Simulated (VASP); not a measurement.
# SnO2 (Pnma) in VASP: single point with LDA

Aim: the single point of SnO2 with LDA.

All numbers are computed with VASP 6.6.1; they aren't measurements. Logs are shortened: lines on timing, memory, paths and dates and some standing lists are left out, and cuts for length are marked.

### 1 The cell of the first run

The structure is orthorhombic, space group Pnma (No. 62). The conventional cell has a = 5.233 Å, b = 3.454 Å, c = 7.022 Å, α = 90.00°, β = 90.00°, γ = 90.00°. Within 2.7 Å of Sn (site symmetry m) lie 7 O at 2.03 to 2.31 Å. Within 2.8 Å of O (site symmetry m) lie 3 Sn at 2.07 to 2.09 Å and 7 O at 2.53 to 2.72 Å. O (site symmetry m) has 4 Sn at 2.03 to 2.31 Å and 7 O at 2.53 to 2.72 Å within 2.8 Å.

### 2 Single point, LDA

The input, INCAR:

```
  ALGO = Normal
  EDIFF = 1E-6
  ENCUT = 520
  ISIF = 2
  ISMEAR = 0
  LASPH = True
  LCHARG = False
  LREAL = False
  LWAVE = False
  NBANDS = 64
  NELM = 80
  PREC = Accurate
  SIGMA = 0.05
```

The input, KPOINTS:

```
k-points
0
Gamma
  6 8 4
```

The input, POSCAR:

```
SnO2
1.0
    5.2330193298      0.0000045459     -0.0000225265
    0.0000030020      3.4542987468     -0.0000005913
   -0.0000302351     -0.0000012018      7.0218527251
Sn O
4 8
Direct
    0.7633156155      0.2500013714      0.4161407036
    0.2366836114      0.7499967547      0.5838631246
    0.7366834164      0.7499999219      0.9161409008
    0.2633176284      0.2500009915      0.0838609884
    0.4768248691      0.7500014650      0.1391638299
    0.6233044668      0.7500007070      0.6083740473
    0.5231741864      0.2500012147      0.8608349139
    0.3766954081      0.2500021189      0.3916235139
    0.0231777250      0.2499977513      0.6391643840
    0.8766978595      0.2499988712      0.1083731808
    0.1233019429      0.7499996469      0.8916246875
    0.9768232703      0.7499991857      0.3608357251
```

Potentials or basis: VASP PAW LDA potentials, release 64 (Sn_d, O).

Started as:

```
$ cat potpaw_LDA.64/Sn_d/POTCAR potpaw_LDA.64/O/POTCAR > POTCAR
$ mpirun -np 1 vasp_std > vasp.out
```

OUTCAR:

```text
EDIFF = 1E-6
   ENCUT = 520
   ISIF = 2
   ISMEAR = 0
   LASPH = True
   LREAL = False
   NELM = 80
   PREC = Accurate

 ion  position               nearest neighbor table
   1  0.763  0.250  0.416-   8 2.03   9 2.07  12 2.09  12 2.09  10 2.24   6 2.31   6 2.31   2 3.24
                             2 3.24   2 3.46   2 3.46   4 3.51   4 3.51
   2  0.237  0.750  0.584-   6 2.03  12 2.07   9 2.09   9 2.09  11 2.24   8 2.31   8 2.31   1 3.24
                             1 3.24   1 3.46   1 3.46   3 3.51   3 3.51
   3  0.737  0.750  0.916-  11 2.03   5 2.07   7 2.09   7 2.09   6 2.24  10 2.31  10 2.31   4 3.24
                             4 3.24   4 3.46   4 3.46   2 3.51   2 3.51
   4  0.263  0.250  0.084-  10 2.03   7 2.07   5 2.09   5 2.09   8 2.24  11 2.31  11 2.31   3 3.24
                             3 3.24   3 3.46   3 3.46   1 3.51   1 3.51
   5  0.477  0.750  0.139-   3 2.07   4 2.09   4 2.09
   6  0.623  0.750  0.608-   2 2.03   3 2.24   1 2.31   1 2.31
   7  0.523  0.250  0.861-   4 2.07   3 2.09   3 2.09
   8  0.377  0.250  0.392-   1 2.03   4 2.24   2 2.31   2 2.31
   9  0.023  0.250  0.639-   1 2.07   2 2.09   2 2.09
  10  0.877  0.250  0.108-   4 2.03   1 2.24   3 2.31   3 2.31
  11  0.123  0.750  0.892-   3 2.03   2 2.24   4 2.31   4 2.31
  12  0.977  0.750  0.361-   2 2.07   1 2.09   1 2.09

  LATTYP: Found a simple orthorhombic cell.
 ALAT       =     3.4542987468
 B/A-ratio  =     1.5149295743
 C/A-ratio  =     2.0327867506

  Lattice vectors:

 A1 = (  -0.0000030020,  -3.4542987468,   0.0000005913)
 A2 = (   5.2330193298,   0.0000045459,  -0.0000225265)
 A3 = (  -0.0000302351,  -0.0000012018,   7.0218527251)

Analysis of symmetry for initial positions (statically):
=====================================================================
 Subroutine PRICEL returns:
 Original cell was already a primitive cell.

 Routine SETGRP: Setting up the symmetry group for a
 simple orthorhombic supercell.

 Subroutine GETGRP returns: Found  8 space group operations
 (whereof  2 operations were pure point group operations)
 out of a pool of  8 trial point group operations.

The static configuration has the point symmetry S_2 .
 The point group associated with its full space group is D_2h.

Analysis of symmetry for dynamics (positions and initial velocities):
=====================================================================
 Subroutine PRICEL returns:
 Original cell was already a primitive cell.

 Routine SETGRP: Setting up the symmetry group for a
 simple orthorhombic supercell.

 Subroutine GETGRP returns: Found  8 space group operations
 (whereof  2 operations were pure point group operations)
 out of a pool of  8 trial point group operations.

The dynamic configuration has the point symmetry S_2 .
 The point group associated with its full space group is D_2h.

 Subroutine INISYM returns: Found  8 space group operations
 (whereof  2 operations are pure point group operations),
 and found     1 'primitive' translations

----------------------------------------------------------------------------------------

                                     Primitive cell

  volume of cell :     126.9299

  direct lattice vectors                    reciprocal lattice vectors
     5.233019330  0.000004546 -0.000022526     0.191094268 -0.000000166  0.000000823
     0.000003002  3.454298747 -0.000000591    -0.000000251  0.289494359  0.000000050
    -0.000030235 -0.000001202  7.021852725     0.000000613  0.000000024  0.142412557

  length of vectors
     5.233019330  3.454298747  7.021852725     0.191094268  0.289494359  0.142412557

  position of ions in fractional coordinates (direct lattice)
     0.763315615  0.250001371  0.416140704
     0.236683611  0.749996755  0.583863125
     0.736683416  0.749999922  0.916140901
     0.263317628  0.250000992  0.083860988
     0.476824869  0.750001465  0.139163830
     0.623304467  0.750000707  0.608374047
     0.523174186  0.250001215  0.860834914
     0.376695408  0.250002119  0.391623514
     0.023177725  0.249997751  0.639164384
     0.876697859  0.249998871  0.108373181
     0.123301943  0.749999647  0.891624687
     0.976823270  0.749999186  0.360835725

  ion indices of the primitive-cell ions
   primitive index   ion index
                 1           1
                 2           2
                 3           3
                 4           4
                 5           5
                 6           6
                 7           7
                 8           8
                 9           9
                10          10
                11          11
                12          12

----------------------------------------------------------------------------------------

 KPOINTS: k-points

Automatic generation of k-mesh.
 Grid dimensions read from file:
 generate k-points for:    6    8    4

 Generating k-lattice:

  Cartesian coordinates                     Fractional coordinates (reciprocal lattice)
     0.031849045 -0.000000028  0.000000137     0.166666667  0.000000000  0.000000000
    -0.000000031  0.036186795  0.000000006    -0.000000000  0.125000000  0.000000000
     0.000000153  0.000000006  0.035603139    -0.000000000  0.000000000  0.250000000

  Length of vectors
     0.031849045  0.036186795  0.035603139

  Shift w.r.t. Gamma in fractional coordinates (k-lattice)
     0.000000000  0.000000000  0.000000000

 Subroutine IBZKPT returns following result:
 ===========================================

 Found     60 irreducible k-points:

 Following reciprocal coordinates:
            Coordinates               Weight
  0.000000  0.000000  0.000000      1.000000
  0.166667 -0.000000  0.000000      2.000000
  0.333333  0.000000 -0.000000      2.000000
  0.500000  0.000000 -0.000000      1.000000
 -0.000000  0.125000  0.000000      2.000000
  0.166667  0.125000  0.000000      4.000000
[... 16 lines left out ...]
  0.333333  0.000000  0.250000      4.000000
  0.500000  0.000000  0.250000      2.000000
 [... further k-points ...]
   k-points           NKPTS =     60   k-points in BZ     NKDIM =     60   number of bands    NBANDS=     64
   number of dos      NEDOS =    301   number of ions     NIONS =     12
   total plane-waves  NPLWV =  60480
   dimension x,y,z NGX =    40 NGY =   28 NGZ =   54
   dimension x,y,z NGXF=    80 NGYF=   56 NGZF=  108
   ions per type =               4   8
   NGX,Y,Z   is equivalent  to a cutoff of  12.71, 13.48, 12.78 a.u.
   NGXF,Y,Z  is equivalent  to a cutoff of  25.41, 26.95, 25.57 a.u.
 SYSTEM =  unknown system
   PREC   = accura    normal or accurate (medium, high low for compatibility)
   ISTART =      0    job   : 0-new  1-cont  2-samecut
   ICHARG =      2    charge: 1-file 2-atom 10-const
   ISPIN  =      1    spin polarized calculation?
   LNONCOLLINEAR =      F non collinear calculations
   LSORBIT =      F    spin-orbit coupling
   LASPH  =      T    aspherical Exc in radial PAW
   ENCUT  =  520.0 eV  38.22 Ry    6.18 a.u.   9.73  6.42 13.06*2*pi/ulx,y,z
   NELM   =     80;   NELMIN=  2; NELMDL= -5     # of ELM steps
   EDIFF  = 0.1E-05   stopping-criterion for ELM
   LREAL  =      F    real-space projection
   EDIFFG = 0.1E-04   stopping-criterion for IOM
   NSW    =      0    number of steps for IOM
   IBRION =     -1    ionic relax: 0-MD 1-quasi-New 2-CG
   NFREE  =      0    steps in history (QN), initial steepest desc. (CG)
   ISIF   =      2    stress and relaxation
   ISYM   =      2    0-nonsym 1-usesym 2-fastsym
   POTIM  = 0.5000    time-step for ionic-motion
   TEBEG  =    0.0;   TEEND  =   0.0 temperature during run
   PSTRESS=    0.0 pullay stress
   NELECT =     104.0000    total number of electrons
   NUPDOWN=      -1.0000    fix difference up-down
   EMIN   =  10.00;   EMAX   =-10.00  energy-range for DOS
   EFERMI =   0.00;   METHOD = LEGACY
   ISMEAR =     0;   SIGMA  =   0.05  broadening in eV -4-tet -1-fermi 0-gaus
   EFERMI_NEDOS =   21; number of points for ismear=-14 and -15
   IALGO  =     38    algorithm
   IMIX   =      4    mixing-type and parameters
     AMIX     =   0.40;   BMIX     =  1.00
     AMIX_MAG =   1.60;   BMIX_MAG =  1.00
  volume/ion in A,a.u.               =      10.58        71.38
  Fermi-wavevector in a.u.,A,eV,Ry     =   1.531903  2.894877 31.929161  2.346727
  Thomas-Fermi vector in A             =   2.639183
   LORBIT       =      0    0 simple, 1 ext, 2 COOP (PROOUT), +10 PAW based schemes
   GGA     = CA    functional components
   LHFCALC =     F    Hartree Fock is set to
   AEXX    =    0.0000 exact exchange contribution
   IVDW    =     0    specifies the selected vdW correction
   LEPSILON=     F    determine dielectric tensor
   LRPA    =     F    only Hartree local field effects (RPA)
 non-spin polarized calculation
 Gauss-broadening in eV      SIGMA  =   0.05
  energy-cutoff  :      520.00
  volume of cell :      126.93
 maximum number of plane-waves:      3461
 NGX is ok and might be reduce to    40

 number of electron     103.9999959 magnetization

 Free energy of the ion-electron system (eV)
  ---------------------------------------------------
  ext. energy  EPLUGINS =         0.00000000
  ---------------------------------------------------
  free energy    TOTEN  =       -81.45769086 eV

  energy without entropy =      -81.45769086  energy(sigma->0) =      -81.45769086

 E-fermi :   8.0354     XC(G=0): -12.6649

 val. band max:        7.7462263523   @ k =  -0.0000   0.5000   0.0000
 cond. band min:       8.4046323928   @ k =   0.0000   0.0000   0.0000
 fundamental gap:      0.6584060405
 Fermi energy:         8.0354136815

 k-point     1 :       0.0000    0.0000    0.0000
  band No.  band energies     occupation
      1     -13.0930      2.00000
      2     -13.0288      2.00000
      3     -12.7984      2.00000
      4     -12.7548      2.00000
      5     -12.5794      2.00000
      6     -12.5366      2.00000
[... 56 lines left out ...]
     63      16.9649      0.00000
     64      17.1367      0.00000

 k-point     2 :       0.1667   -0.0000    0.0000
  band No.  band energies     occupation
      1     -13.0710      2.00000
      2     -13.0137      2.00000
      3     -12.7771      2.00000
      4     -12.7713      2.00000
      5     -12.6123      2.00000
      6     -12.5763      2.00000
[... 56 lines left out ...]
     63      16.8222      0.00000
     64      17.0943      0.00000

 k-point     3 :       0.3333    0.0000   -0.0000
  band No.  band energies     occupation
      1     -13.0138      2.00000
      2     -12.9787      2.00000
      3     -12.8025      2.00000
      4     -12.7237      2.00000
      5     -12.7232      2.00000
      6     -12.6069      2.00000
[... 1396 lines left out ...]
     63      17.1667      0.00000
     64      17.2436      0.00000

 k-point    24 :       0.5000    0.0000    0.2500
  band No.  band energies     occupation
      1     -12.9620      2.00000
      2     -12.9618      2.00000
      3     -12.8043      2.00000
      4     -12.8040      2.00000
      5     -12.6403      2.00000
      6     -12.6402      2.00000
[... 56 lines left out ...]
     63      17.0490      0.00000
     64      17.0491      0.00000

 [... further k-points ...]

------------------------ aborting loop because EDIFF is reached ----------------------------------------

  FORCE on cell =-STRESS in cart. coord.  units (eV):
  Direction    XX          YY          ZZ          XY          YZ          ZX
  --------------------------------------------------------------------------------------
  -------------------------------------------------------------------------------------
  Total        1.1226964      0.7374882      0.4925011      0.0000016     -0.0000002     -0.0000070
  in kB       14.1712765      9.3089713      6.2166126      0.0000204     -0.0000027     -0.0000878
  external PRESSURE =       9.8989535 kB  Pullay stress =       0.0000000 kB

 VOLUME and BASIS-vectors are now :
 -----------------------------------------------------------------------------
  energy-cutoff  :      520.00
  volume of cell :      126.93
      direct lattice vectors                 reciprocal lattice vectors
     5.233019330  0.000004546 -0.000022526     0.191094268 -0.000000166  0.000000823
     0.000003002  3.454298747 -0.000000591    -0.000000251  0.289494359  0.000000050
    -0.000030235 -0.000001202  7.021852725     0.000000613  0.000000024  0.142412557

 POSITION                                       TOTAL-FORCE (eV/Angst)
 -----------------------------------------------------------------------------------
      3.99443      0.86358      2.92206        -0.026752     -0.000000     -0.028168
      1.23855      2.59071      4.09980         0.026752      0.000000      0.028168
      3.85505      2.59073      6.43299         0.026752      0.000000     -0.028168
      1.37794      0.86358      0.58885        -0.026752     -0.000000      0.028168
      2.49523      2.59073      0.97718         0.015523      0.000000      0.063721
      3.26175      2.59073      4.27190         0.054841      0.000000     -0.004097
      2.73776      0.86358      6.04464        -0.015523     -0.000000     -0.063721
      1.97124      0.86358      2.74991        -0.054841     -0.000000      0.004097
      0.12127      0.86357      4.48812        -0.015524     -0.000000      0.063721
      4.58777      0.86357      0.76096        -0.054841     -0.000000     -0.004097
      0.64522      2.59072      6.26085         0.054841      0.000000      0.004097
      5.11173      2.59073      2.53371         0.015524      0.000000     -0.063721
 -----------------------------------------------------------------------------------
    total drift:                               -0.017404     -0.016721      0.120648

  FREE ENERGIE OF THE ION-ELECTRON SYSTEM (eV)
  ---------------------------------------------------
  free  energy   TOTEN  =       -81.4576908639 eV

  energy  without entropy=      -81.4576908639  energy(sigma->0) =      -81.45769086
```

It took 7.6 min on 1 thread of Intel Xeon (Emerald Rapids), shared host; peak memory 0.43 GiB.

Results:

```yaml
Free_energy: -81.4577 eV
Pressure: 1.0 GPa
Largest_force: 0.066 eV/Å
Band_gap_on_the_k_mesh: 0.66 eV (least direct gap 0.78 eV)
```

Forces on the atoms (eV/Å):
```
Sn  -0.027  0.000 -0.028
Sn   0.027  0.000  0.028
Sn   0.027  0.000 -0.028
Sn  -0.027  0.000  0.028
O    0.016  0.000  0.064
O    0.055  0.000 -0.004
O   -0.016  0.000 -0.064
O   -0.055  0.000  0.004
O   -0.016  0.000  0.064
O   -0.055  0.000 -0.004
O    0.055  0.000  0.004
O    0.016  0.000 -0.064
```

Caveat: semilocal functionals underestimate gaps, and a narrow one can read as zero; spin-orbit coupling is left out, which moves the levels of the heavy elements. A k mesh can miss the band edges.
